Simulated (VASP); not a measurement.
# MnO2 (P4_2/mnm) in VASP: a series of runs, part 2 of 2

VASP 6.6.1. The steps go on from the part before.

**5. Single point, PBE, collinear spin, ferrimagnetic start**

This run uses another cell than the first one, of 9.25 Å³/atom.

Input file INCAR:

```
SYSTEM = MnO2
PREC = Accurate
ENCUT = 520
EDIFF = 1E-6
ISMEAR = -1
SIGMA = 0.05
LREAL = .False.
LASPH = .True.
NELM = 150
ALGO = Normal
ISIF = 2
LWAVE = .False.
LCHARG = .False.
ISPIN = 2
MAGMOM = 4 -2 0 0 0 0
LORBIT = 11
LMAXMIX = 4
GGA = PE
NBANDS = 38
```

Input file KPOINTS:

```
Automatic mesh
0
Gamma
  6 6 9
  0 0 0
```

Input file POSCAR:

```
MnO2
1.0
    4.4004184607      0.0000000000      0.0000000000
    0.0000000000      4.4004184607      0.0000000000
    0.0000000000      0.0000000000      2.8670779400
Mn O
2 4
Direct
    0.5000000000      0.5000000000      0.5000000000
    0.0000000000      0.0000000000      0.0000000000
    0.8049161500      0.1950838500      0.5000000000
    0.6950838500      0.6950838500      0.0000000000
    0.1950838500      0.8049161500      0.5000000000
    0.3049161500      0.3049161500      0.0000000000
```

Potentials or basis: VASP PAW PBE potentials, release 64 (Mn_pv, O).

Launch:

```sh
> cat potpaw_PBE.64/Mn_pv/POTCAR potpaw_PBE.64/O/POTCAR > POTCAR
> mpirun -np 1 vasp_std > vasp.out
```

OUTCAR:

```text
SYSTEM = MnO2
   PREC = Accurate
   ENCUT = 520
   EDIFF = 1E-6
   ISMEAR = -1
   LREAL = .False.
   LASPH = .True.
   NELM = 150
   ISIF = 2
   ISPIN = 2
   LORBIT = 11
   GGA = PE

 ion  position               nearest neighbor table
   1  0.500  0.500  0.500-   4 1.88   6 1.88   4 1.88   6 1.88   5 1.90   3 1.90
   2  0.000  0.000  0.000-   3 1.88   5 1.88   3 1.88   5 1.88   4 1.90   6 1.90
   3  0.805  0.195  0.500-   2 1.88   2 1.88   1 1.90
   4  0.695  0.695  0.000-   1 1.88   1 1.88   2 1.90
   5  0.195  0.805  0.500-   2 1.88   2 1.88   1 1.90
   6  0.305  0.305  0.000-   1 1.88   1 1.88   2 1.90

  LATTYP: Found a simple tetragonal cell.
 ALAT       =     4.4004184607
 C/A-ratio  =     0.6515466576

  Lattice vectors:

 A1 = (   4.4004184607,   0.0000000000,   0.0000000000)
 A2 = (   0.0000000000,   4.4004184607,   0.0000000000)
 A3 = (   0.0000000000,   0.0000000000,   2.8670779400)

Analysis of symmetry for initial positions (statically):
=====================================================================
 Subroutine PRICEL returns:
 Original cell was already a primitive cell.

 Routine SETGRP: Setting up the symmetry group for a
 simple tetragonal supercell.
[... 2136 lines left out ...]
  Total        1.3714774      1.3714774      1.3652894     -0.0001257      0.0000000      0.0000000
  in kB       39.5796338     39.5796338     39.4010538     -0.0036279      0.0000000      0.0000000
  external PRESSURE =      39.5201072 kB  Pullay stress =       0.0000000 kB

 VOLUME and BASIS-vectors are now :
 -----------------------------------------------------------------------------
  energy-cutoff  :      520.00
  volume of cell :       55.52
      direct lattice vectors                 reciprocal lattice vectors
     4.400418461  0.000000000  0.000000000     0.227251115  0.000000000  0.000000000
     0.000000000  4.400418461  0.000000000     0.000000000  0.227251115  0.000000000
     0.000000000  0.000000000  2.867077940     0.000000000  0.000000000  0.348787170

 POSITION                                       TOTAL-FORCE (eV/Angst)
 -----------------------------------------------------------------------------------
      2.20021      2.20021      1.43354        -0.000000     -0.000000      0.000000
      0.00000      0.00000      0.00000        -0.000000     -0.000000      0.000000
      3.54197      0.85845      1.43354        -0.109147      0.109147      0.000000
      3.05866      3.05866      0.00000         0.109172      0.109172      0.000000
      0.85845      3.54197      1.43354         0.109147     -0.109147      0.000000
      1.34176      1.34176      0.00000        -0.109172     -0.109172      0.000000
 -----------------------------------------------------------------------------------
    total drift:                                0.000000      0.000000      0.000000

  FREE ENERGIE OF THE ION-ELECTRON SYSTEM (eV)
  ---------------------------------------------------
  free  energy   TOTEN  =       -47.9112880213 eV

  energy  without entropy=      -47.9023722436  energy(sigma->0) =      -47.90683013

 total charge

# of ion       s       p       d       tot
------------------------------------------
    1        0.354   6.467   4.918  11.738
    2        0.354   6.467   4.918  11.738
    3        1.570   3.460   0.000   5.029
    4        1.570   3.460   0.000   5.029
    5        1.570   3.460   0.000   5.029
    6        1.570   3.460   0.000   5.029
--------------------------------------------------
tot          6.986  26.773   9.835  43.594

 magnetization (x)

# of ion       s       p       d       tot
------------------------------------------
    1        0.013   0.021   2.468   2.502
    2       -0.013  -0.021  -2.468  -2.502
    3       -0.001  -0.049   0.000  -0.050
    4        0.001   0.049   0.000   0.050
    5       -0.001  -0.049   0.000  -0.050
    6        0.001   0.049   0.000   0.050
--------------------------------------------------
tot          0.000  -0.000   0.000  -0.000
```

stdout:

```text
POSCAR found type information on POSCAR MnO
 POSCAR found :  2 types and       6 ions
 scaLAPACK will be used
 LDA part: xc-table for (Slater+PW92), standard interpolation
 POSCAR, INCAR and KPOINTS ok, starting setup
 FFT: planning ... GRIDC
 FFT: planning ... GRID_SOFT
 FFT: planning ... GRID
 WAVECAR not read
 entering main loop
```

It took 6.9 min on 1 thread of Intel Xeon 8259CL, shared host; peak memory 0.33 GiB.

Results:

| Property | Result |
| --- | --- |
| Free energy | -47.9113 eV |
| Pressure | 4.0 GPa |
| Largest force | 0.154 eV/Å |
| Band gap on the k mesh | zero (filled and empty bands overlap) |
| Net moment | 0.00 μB per cell |
| Site moments | Mn +2.50, -2.50; O -0.05, +0.05 (each value once) μB |
| Valence electrons inside the program's atomic spheres | Mn 11.74; O 5.03 |

Forces in eV/Å, atoms in the order of the input:
```
Mn   0.000  0.000  0.000
Mn   0.000  0.000  0.000
O   -0.109  0.109  0.000
O    0.109  0.109  0.000
O    0.109 -0.109  0.000
O   -0.109 -0.109  0.000
```

Caveat: the cell stands under pressure; semilocal functionals often make such compounds metallic where correlation or magnetic order opens a gap, which also shifts bond lengths. With open d or f shells a metallic result of PBE can be an artefact of self-interaction; +U or a hybrid may open a gap.

**6. Summary**

```csv
level,spin,cell,gap on the mesh (eV),pressure (GPa),moment (μB),largest force (eV/Å)
r2SCAN,"collinear, ferromagnetic start","a = 4.430, b = 4.430, c = 2.886 Å, 6 atoms",0.01,-4.8,6.00,0.10
PBE,off,"a = 4.400, b = 4.400, c = 2.867 Å, 6 atoms",none,-4.9,-,0.28
PBE,"collinear, antiferromagnetic start","a = 4.400, b = 4.400, c = 2.867 Å, 6 atoms",none,3.9,0.00,0.15
PBE,"collinear, ferrimagnetic start","a = 4.400, b = 4.400, c = 2.867 Å, 6 atoms",none,4.0,0.00,0.15
```

Alike in all rows: task single point; potentials or basis VASP PAW PBE potentials, release 64 (Mn_pv, O); k mesh 6 × 6 × 9; cutoff (eV) 520; smearing fermi-dirac 0.05 eV.

Caveats: semilocal functionals often make such compounds metallic where correlation or magnetic order opens a gap, which also shifts bond lengths (at least some runs); the cell stands under pressure (at least some runs); the cell stands under tension (at least some runs); the smearing spreads over this small gap (at least some runs); the PAW data sets were made with another functional, which shifts forces and pressure a little (at least some runs); the run started ferromagnetic, and an antiferromagnetic order may lie lower in energy (at least some runs); the stress differs along the axes, from -8 to -3 GPa (at least some runs).

Absolute energies hang on the potentials; compare differences alone.
